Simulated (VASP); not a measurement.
# Al3Ga5N8 (P1) in VASP: further runs

Aim: see how the results for Al3Ga5N8 move with the level of theory and the settings. Levels: PBEsol, PBEsol+D4. Tasks: single point.

Everything below comes from runs of VASP 6.6.1. Logs are shortened: lines on timing, memory, paths and dates and some standing lists are left out, and cuts for length are marked.

### Step 1. The cell of the first run

The typed cell holds 32 atoms: a = 6.313 Å, b = 5.467 Å, c = 10.218 Å, α = 90.00°, β = 90.00°, γ = 90.00°.

### Step 2. Single point, PBEsol

Input file INCAR:

```
SYSTEM = Al3Ga5N8
  ALGO = Normal
  EDIFF = 1E-6
  ENCUT = 520
  GGA = PS
  ISIF = 2
  ISMEAR = -1
  LASPH = .True.
  LCHARG = .False.
  LREAL = Auto
  LWAVE = .False.
  NBANDS = 136
  NELM = 80
  PREC = Accurate
  SIGMA = 0.05
```

Input file KPOINTS:

```
Automatic mesh
0
Gamma
  2 2 2
  0.5 0.5 0.5
```

Input file POSCAR:

```
Al3Ga5N8
1.0
    6.3131050000      0.0000000000      0.0000000000
    0.0000000000      5.4673090000      0.0000000000
    0.0000000000      0.0000000000     10.2176480000
Ga Al N
10 6 16
Direct
    0.2362740000      0.1744870000      0.2538340000
    0.0143870000      0.6657780000      0.2530010000
    0.7711340000      0.1515670000      0.2619180000
    0.5096850000      0.6312400000      0.2547210000
    0.0076230000      0.3480950000      0.0106160000
    0.4915630000      0.3023520000      0.5104460000
    0.4875780000      0.3157450000      0.0002160000
    0.2716490000      0.8016170000      0.4988090000
    0.2404800000      0.8337180000      0.9997970000
    0.7782640000      0.8380400000      0.0080890000
    0.2316510000      0.1580260000      0.7440810000
    0.9878850000      0.6495610000      0.7520020000
    0.7783480000      0.1848350000      0.7553250000
    0.5161960000      0.6751960000      0.7429240000
    0.0003080000      0.3196490000      0.5081120000
    0.7612670000      0.8359780000      0.5043300000
    0.9982080000      0.3470420000      0.1945600000
    0.9800010000      0.3127460000      0.6665770000
    0.4980170000      0.3279590000      0.1989800000
    0.5402670000      0.3583040000      0.6934530000
    0.2514570000      0.8101730000      0.1960160000
    0.2696560000      0.8573410000      0.6960290000
    0.7864850000      0.8264070000      0.1960180000
    0.7766680000      0.8445050000      0.6930090000
    0.2487850000      0.1714480000      0.4295550000
    0.2400380000      0.1744680000      0.9267300000
    0.0045960000      0.6733850000      0.4426310000
    0.0095510000      0.6872180000      0.9225690000
    0.7380700000      0.1877330000      0.4322960000
    0.7398270000      0.1237940000      0.9510480000
    0.4988630000      0.6603140000      0.4463300000
    0.4996840000      0.6761010000      0.9399880000
```

Potentials or basis: VASP PAW PBE potentials, release 64 (Ga_d, Al, N).

The run is started by

```
$ cat potpaw_PBE.64/Ga_d/POTCAR potpaw_PBE.64/Al/POTCAR potpaw_PBE.64/N/POTCAR > POTCAR
$ mpirun -np 1 vasp_std > vasp.out
```

OUTCAR:

```text
SYSTEM = Al3Ga5N8
   EDIFF = 1E-6
   ENCUT = 520
   GGA = PS
   ISIF = 2
   ISMEAR = -1
   LASPH = .True.
   LREAL = Auto
   NELM = 80
   PREC = Accurate

 ion  position               nearest neighbor table
   1  0.236  0.174  0.254-  25 1.80  17 1.88  19 1.94  21 2.08  15 3.10
   2  0.014  0.666  0.253-  23 1.78  21 1.79  17 1.84  27 1.94
   3  0.771  0.152  0.262-  29 1.76  23 1.90  17 1.92  19 2.08  16 3.02  15 3.04
   4  0.510  0.631  0.255-  19 1.75  31 1.97  21 1.99  23 2.13
   5  0.008  0.348  0.011-  17 1.88  26 1.95  28 2.06  30 2.18  13 3.11  12 3.12
   6  0.492  0.302  0.510-  29 1.86  25 1.88  20 1.92  31 2.06  11 3.00  16 3.07  15 3.10  14 3.13

   7  0.488  0.316  0.000-  26 1.90  30 1.97  19 2.03  32 2.07
   8  0.272  0.802  0.499-  31 1.72  27 1.91  22 2.04  25 2.15  14 3.01  16 3.10
   9  0.240  0.834  1.000-  28 1.84  32 1.95  26 2.01  21 2.01  10 2.92
  10  0.778  0.838  0.008-  30 1.69  28 1.89  23 1.92  32 2.09   9 2.92  12 3.11
  11  0.232  0.158  0.744-  22 1.73  26 1.87  18 1.97  20 2.29  13 2.87  15 2.95   6 3.00  12 3.10
                            12 3.18  14 3.19  14 3.35
  12  0.988  0.650  0.752-  28 1.76  24 1.81  18 2.04  22 2.19  13 2.86  14 2.98  15 3.08  16 3.08
                            11 3.10  10 3.11   5 3.12  11 3.18  13 3.21  14 3.34
  13  0.778  0.185  0.755-  18 1.71  20 1.89  24 1.97  30 2.04  12 2.86  11 2.87  15 2.98   5 3.11
                            14 3.15  16 3.20  12 3.21  14 3.24
  14  0.516  0.675  0.743-  20 1.81  22 1.91  24 1.95  32 2.02  12 2.98   8 3.01  16 3.02   6 3.13
                            13 3.15  11 3.19  13 3.24  12 3.34  11 3.35
  15  0.000  0.320  0.508-  18 1.62  25 1.94  29 1.96  27 2.05  11 2.95  13 2.98   3 3.04  16 3.04
                            12 3.08   1 3.10   6 3.10  16 3.20
  16  0.761  0.836  0.504-  27 1.88  24 1.93  31 2.00  29 2.06  14 3.02   3 3.02  15 3.04   6 3.07
                            12 3.08   8 3.10  13 3.20  15 3.20
  17  0.998  0.347  0.195-   2 1.84   1 1.88   5 1.88   3 1.92
  18  0.980  0.313  0.667-  15 1.62  13 1.71  11 1.97  12 2.04
  19  0.498  0.328  0.199-   4 1.75   1 1.94   7 2.03   3 2.08
  20  0.540  0.358  0.693-  14 1.81  13 1.89   6 1.92  11 2.29
  21  0.251  0.810  0.196-   2 1.79   4 1.99   9 2.01   1 2.08
  22  0.270  0.857  0.696-  11 1.73  14 1.91   8 2.04  12 2.19
[... 8 lines left out ...]
  31  0.499  0.660  0.446-   8 1.72   4 1.97  16 2.00   6 2.06
  32  0.500  0.676  0.940-   9 1.95  14 2.02   7 2.07  10 2.09

  LATTYP: Found a simple orthorhombic cell.
 ALAT       =     5.4673090000
 B/A-ratio  =     1.1547006032
 C/A-ratio  =     1.8688623599

  Lattice vectors:

 A1 = (   0.0000000000,  -5.4673090000,   0.0000000000)
 A2 = (   6.3131050000,   0.0000000000,   0.0000000000)
 A3 = (   0.0000000000,   0.0000000000,  10.2176480000)

Analysis of symmetry for initial positions (statically):
=====================================================================
 Subroutine PRICEL returns:
 Original cell was already a primitive cell.

 Routine SETGRP: Setting up the symmetry group for a
 simple orthorhombic supercell.

 Subroutine GETGRP returns: Found  1 space group operations
 (whereof  1 operations were pure point group operations)
 out of a pool of  8 trial point group operations.

The static configuration has the point symmetry C_1 .

Analysis of symmetry for dynamics (positions and initial velocities):
=====================================================================
 Subroutine PRICEL returns:
 Original cell was already a primitive cell.

 Routine SETGRP: Setting up the symmetry group for a
 simple orthorhombic supercell.

 Subroutine GETGRP returns: Found  1 space group operations
 (whereof  1 operations were pure point group operations)
 out of a pool of  8 trial point group operations.

The dynamic configuration has the point symmetry C_1 .

 Subroutine INISYM returns: Found  1 space group operations
 (whereof  1 operations are pure point group operations),
 and found     1 'primitive' translations

----------------------------------------------------------------------------------------

                                     Primitive cell

  volume of cell :     352.6692

  direct lattice vectors                    reciprocal lattice vectors
     6.313105000  0.000000000  0.000000000     0.158400660  0.000000000  0.000000000
     0.000000000  5.467309000  0.000000000     0.000000000  0.182905338  0.000000000
     0.000000000  0.000000000 10.217648000     0.000000000  0.000000000  0.097869882

  length of vectors
     6.313105000  5.467309000 10.217648000     0.158400660  0.182905338  0.097869882

  position of ions in fractional coordinates (direct lattice)
     0.236274000  0.174487000  0.253834000
     0.014387000  0.665778000  0.253001000
     0.771134000  0.151567000  0.261918000
     0.509685000  0.631240000  0.254721000
     0.007623000  0.348095000  0.010616000
     0.491563000  0.302352000  0.510446000
[... 24 lines left out ...]
     0.498863000  0.660314000  0.446330000
     0.499684000  0.676101000  0.939988000

  ion indices of the primitive-cell ions
   primitive index   ion index
                 1           1
                 2           2
                 3           3
                 4           4
                 5           5
                 6           6
[... 24 lines left out ...]
                31          31
                32          32

----------------------------------------------------------------------------------------

 KPOINTS: Automatic mesh

Automatic generation of k-mesh.
 Grid dimensions read from file:
 generate k-points for:    2    2    2

 Generating k-lattice:

  Cartesian coordinates                     Fractional coordinates (reciprocal lattice)
     0.079200330  0.000000000  0.000000000     0.500000000  0.000000000  0.000000000
     0.000000000  0.091452669  0.000000000     0.000000000  0.500000000  0.000000000
     0.000000000  0.000000000  0.048934941     0.000000000  0.000000000  0.500000000

  Length of vectors
     0.079200330  0.091452669  0.048934941

  Shift w.r.t. Gamma in fractional coordinates (k-lattice)
     0.500000000  0.500000000  0.500000000

 Subroutine IBZKPT returns following result:
 ===========================================

 Found      4 irreducible k-points:

 Following reciprocal coordinates:
            Coordinates               Weight
  0.250000  0.250000  0.250000      2.000000
 -0.250000  0.250000 -0.250000      2.000000
  0.250000 -0.250000 -0.250000      2.000000
 -0.250000 -0.250000  0.250000      2.000000
   k-points           NKPTS =      4   k-points in BZ     NKDIM =      4   number of bands    NBANDS=    136
   number of dos      NEDOS =    301   number of ions     NIONS =     32
   total plane-waves  NPLWV = 161280
   dimension x,y,z NGX =    48 NGY =   42 NGZ =   80
   dimension x,y,z NGXF=    96 NGYF=   84 NGZF=  160
   ions per type =              10   6  16
   NGX,Y,Z   is equivalent  to a cutoff of  12.64, 12.77, 13.02 a.u.
   NGXF,Y,Z  is equivalent  to a cutoff of  25.28, 25.54, 26.03 a.u.
 SYSTEM =  Al3Ga5N8
   PREC   = accura    normal or accurate (medium, high low for compatibility)
   ISTART =      0    job   : 0-new  1-cont  2-samecut
   ICHARG =      2    charge: 1-file 2-atom 10-const
   ISPIN  =      1    spin polarized calculation?
   LNONCOLLINEAR =      F non collinear calculations
   LSORBIT =      F    spin-orbit coupling
   LASPH  =      T    aspherical Exc in radial PAW
   ENCUT  =  520.0 eV  38.22 Ry    6.18 a.u.  11.74 10.17 19.00*2*pi/ulx,y,z
   NELM   =     80;   NELMIN=  2; NELMDL= -5     # of ELM steps
   EDIFF  = 0.1E-05   stopping-criterion for ELM
   LREAL  =      T    real-space projection
   EDIFFG = 0.1E-04   stopping-criterion for IOM
   NSW    =      0    number of steps for IOM
   IBRION =     -1    ionic relax: 0-MD 1-quasi-New 2-CG
   NFREE  =      0    steps in history (QN), initial steepest desc. (CG)
   ISIF   =      2    stress and relaxation
   ISYM   =      2    0-nonsym 1-usesym 2-fastsym
   POTIM  = 0.5000    time-step for ionic-motion
   TEBEG  =    0.0;   TEEND  =   0.0 temperature during run
   PSTRESS=    0.0 pullay stress
   NELECT =     228.0000    total number of electrons
   NUPDOWN=      -1.0000    fix difference up-down
   EMIN   =  10.00;   EMAX   =-10.00  energy-range for DOS
   EFERMI =   0.00;   METHOD = LEGACY
   ISMEAR =    -1;   SIGMA  =   0.05  broadening in eV -4-tet -1-fermi 0-gaus
   EFERMI_NEDOS =   21; number of points for ismear=-14 and -15
   IALGO  =     38    algorithm
   IMIX   =      4    mixing-type and parameters
     AMIX     =   0.40;   BMIX     =  1.00
     AMIX_MAG =   1.60;   BMIX_MAG =  1.00
  volume/ion in A,a.u.               =      11.02        74.37
  Fermi-wavevector in a.u.,A,eV,Ry     =   1.415568  2.675035 27.263782  2.003831
  Thomas-Fermi vector in A             =   2.536993
   LORBIT       =      0    0 simple, 1 ext, 2 COOP (PROOUT), +10 PAW based schemes
   GGA     = PS    functional components
   LHFCALC =     F    Hartree Fock is set to
   AEXX    =    0.0000 exact exchange contribution
   IVDW    =     0    specifies the selected vdW correction
   LEPSILON=     F    determine dielectric tensor
   LRPA    =     F    only Hartree local field effects (RPA)
 non-spin polarized calculation
  energy-cutoff  :      520.00
  volume of cell :      352.67
 maximum number of plane-waves:      9483
 NGX is ok and might be reduce to    48

 number of electron     227.9999985 magnetization

 Free energy of the ion-electron system (eV)
  ---------------------------------------------------
  ext. energy  EPLUGINS =         0.00000000
  ---------------------------------------------------
  free energy    TOTEN  =      -217.18951433 eV

  energy without entropy =     -217.18951433  energy(sigma->0) =     -217.18951433

 E-fermi :   6.7746     XC(G=0): -11.6373

 val. band max:        5.5618889671   @ k =  -0.2500   0.2500  -0.2500
 cond. band min:       9.2187527590   @ k =   0.2500  -0.2500  -0.2500
 fundamental gap:      3.6568637918
 Fermi energy:         6.7745643516

 k-point     1 :       0.2500    0.2500    0.2500
  band No.  band energies     occupation
      1     -10.3361      2.00000
      2      -9.9728      2.00000
      3      -9.7958      2.00000
      4      -9.5589      2.00000
      5      -9.4471      2.00000
      6      -9.3692      2.00000
[... 118 lines left out ...]
    125      11.4962      0.00000
    126      11.6327      0.00000

 k-point     2 :      -0.2500    0.2500   -0.2500
  band No.  band energies     occupation
      1     -10.3326      2.00000
      2      -9.9873      2.00000
      3      -9.7463      2.00000
      4      -9.5901      2.00000
      5      -9.4636      2.00000
      6      -9.3774      2.00000
[... 118 lines left out ...]
    125      11.2963      0.00000
    126      11.5016      0.00000

 k-point     3 :       0.2500   -0.2500   -0.2500
  band No.  band energies     occupation
      1     -10.3349      2.00000
      2      -9.9651      2.00000
      3      -9.7966      2.00000
      4      -9.5348      2.00000
      5      -9.4622      2.00000
      6      -9.3998      2.00000
[... 118 lines left out ...]
    125      11.4260      0.00000
    126      11.5298      0.00000

 k-point     4 :      -0.2500   -0.2500    0.2500
  band No.  band energies     occupation
      1     -10.3367      2.00000
      2      -9.9854      2.00000
      3      -9.7601      2.00000
      4      -9.5765      2.00000
      5      -9.4275      2.00000
      6      -9.4157      2.00000
[... 118 lines left out ...]
    125      11.3514      0.00000
    126      11.6585      0.00000
 [bands above 126 left out]

------------------------ aborting loop because EDIFF is reached ----------------------------------------

  FORCE on cell =-STRESS in cart. coord.  units (eV):
  Direction    XX          YY          ZZ          XY          YZ          ZX
  --------------------------------------------------------------------------------------
  -------------------------------------------------------------------------------------
  Total       11.9886051     13.1667263     21.5485137     -5.7966501      2.1332756     -4.6314230
  in kB       54.4642675     59.8164757     97.8949599    -26.3341982      9.6914774    -21.0405681
  external PRESSURE =      70.7252344 kB  Pullay stress =       0.0000000 kB

 VOLUME and BASIS-vectors are now :
 -----------------------------------------------------------------------------
  energy-cutoff  :      520.00
  volume of cell :      352.67
      direct lattice vectors                 reciprocal lattice vectors
     6.313105000  0.000000000  0.000000000     0.158400660  0.000000000  0.000000000
     0.000000000  5.467309000  0.000000000     0.000000000  0.182905338  0.000000000
     0.000000000  0.000000000 10.217648000     0.000000000  0.000000000  0.097869882

 POSITION                                       TOTAL-FORCE (eV/Angst)
 -----------------------------------------------------------------------------------
      1.49162      0.95397      2.59359         1.848464     -1.529839     -1.457962
      0.09083      3.64001      2.58508        -0.046309     -0.627083      2.315642
      4.86825      0.82866      2.67619        -1.809192      0.344484     -2.885528
      3.21769      3.45118      2.60265         0.376273      3.773950      0.457652
      0.04812      1.90314      0.10847        -1.035643     -0.610481     -1.470274
      3.10329      1.65305      5.21556         0.500236      1.845394     -0.433516
[... 24 lines left out ...]
      3.14937      3.61014      4.56044         4.312012     -1.246528     -0.886382
      3.15456      3.69645      9.60447         0.829869     -1.105584     -0.330404
 -----------------------------------------------------------------------------------
    total drift:                               -0.005968      0.003684      0.015665

  FREE ENERGIE OF THE ION-ELECTRON SYSTEM (eV)
  ---------------------------------------------------
  free  energy   TOTEN  =      -217.1895143327 eV

  energy  without entropy=     -217.1895143327  energy(sigma->0) =     -217.18951433
```

It took 5.8 min on 1 thread of Intel Xeon 8481C, shared host; peak memory 0.46 GiB.

Results:

| Property | Result |
| --- | --- |
| Free energy | -217.1895 eV |
| Pressure | 7.1 GPa |
| Largest force | 8.223 eV/Å |
| Band gap on the k mesh | 3.66 eV |

Forces on the atoms (eV/Å):
```
Ga   1.848 -1.530 -1.458
Ga  -0.046 -0.627  2.316
Ga  -1.809  0.344 -2.886
Ga   0.376  3.774  0.458
Ga  -1.036 -0.610 -1.470
Ga   0.500  1.845 -0.434
Ga   1.329  1.498  0.265
Ga  -3.785  3.107  1.418
Ga   2.593  0.334  0.405
Ga  -2.021 -4.551  1.134
Al   1.484  2.120  0.574
Al   1.854  0.996 -2.575
Al  -4.141 -3.354  1.963
Al  -0.231  1.497  1.931
Al  -0.076  1.159 -7.514
Al  -0.438 -0.039 -0.322
N   -0.105 -1.329 -0.823
N    3.800  2.375  6.886
N    0.434 -3.091 -2.226
N   -2.142 -1.855  0.170
N    2.085  2.348 -1.547
N   -0.419 -3.615 -1.534
N   -3.178  0.452 -0.584
N   -1.595  0.385 -0.873
N   -1.221 -0.692  3.586
N   -0.790 -0.251  0.897
N   -0.361 -1.264  0.959
N   -0.766 -2.613  2.130
N    2.059 -2.020  3.535
N    0.654  7.561 -3.165
N    4.312 -1.247 -0.886
N    0.830 -1.106 -0.330
```

Caveat: the k points lie up to 0.57 Å⁻¹ apart; the PAW data sets were made with another functional, which shifts forces and pressure a little; a shifted mesh leaves out Γ, where band edges can lie. A k mesh can miss the band edges.

### Step 3. Single point, PBEsol+D4

Input file INCAR:

```
ALGO = Normal
EDIFF = 1E-6
ENCUT = 520
GGA = PS
ISIF = 2
ISMEAR = -1
IVDW = 13
LASPH = True
LCHARG = True
LELF = True
LREAL = Auto
LVHAR = True
LWAVE = False
NBANDS = 136
NELM = 60
PREC = Accurate
SIGMA = 0.05
```

KPOINTS is that of step 2.

POSCAR is that of step 2.

Potentials or basis: VASP PAW PBE potentials, release 64 (Ga_d, Al, N).

The run is started by

```
$ cat potpaw_PBE.64/Ga_d/POTCAR potpaw_PBE.64/Al/POTCAR potpaw_PBE.64/N/POTCAR > POTCAR
$ mpirun -np 1 vasp_std > vasp.out
```

It took 11 min on 1 thread of Intel Xeon 8481C, shared host; peak memory 0.46 GiB.

Results (log left out):

```yaml
Free_energy: -223.8768 eV
Pressure: 4.1 GPa
Largest_force: 8.217 eV/Å
Band_gap_on_the_k_mesh: 3.66 eV
Dispersion_energy_per_atom: -0.209 eV
```

Forces in eV/Å, atoms in the order of the input:
```
Ga   1.853 -1.525 -1.448
Ga  -0.052 -0.627  2.313
Ga  -1.811  0.346 -2.881
Ga   0.372  3.766  0.459
Ga  -1.031 -0.612 -1.466
Ga   0.510  1.847 -0.442
Ga   1.331  1.493  0.260
Ga  -3.783  3.100  1.413
Ga   2.597  0.330  0.395
Ga  -2.026 -4.539  1.128
Al   1.478  2.107  0.582
Al   1.849  1.002 -2.568
Al  -4.142 -3.353  1.953
Al  -0.232  1.495  1.933
Al  -0.081  1.157 -7.508
Al  -0.434 -0.045 -0.323
N   -0.099 -1.331 -0.822
N    3.803  2.374  6.886
N    0.428 -3.081 -2.226
N   -2.140 -1.850  0.161
N    2.076  2.343 -1.546
N   -0.412 -3.611 -1.543
N   -3.167  0.456 -0.586
N   -1.595  0.382 -0.875
N   -1.215 -0.687  3.580
N   -0.788 -0.247  0.913
N   -0.353 -1.259  0.950
N   -0.768 -2.613  2.147
N    2.055 -2.023  3.522
N    0.652  7.555 -3.152
N    4.296 -1.241 -0.891
N    0.827 -1.108 -0.319
```

Stress tensor (GPa, compression positive):
```
 2.47 -2.61 -2.11
-2.61  3.02  0.96
-2.11  0.96  6.77
```

Levels at points of the mesh, in eV from the valence-band top:
| k point | band 111 | band 112 | band 113 | band 114 | band 115 | band 116 | band 117 | band 118 |
| --- | --- | --- | --- | --- | --- | --- | --- | --- |
| (0.25, 0.25, 0.25) | -0.58 | -0.43 | -0.17 | -0.03 | 3.83 | 3.96 | 4.35 | 4.62 |

Caveat: the k points lie up to 0.57 Å⁻¹ apart; the PAW data sets were made with another functional, which shifts forces and pressure a little; a shifted mesh leaves out Γ, where band edges can lie.
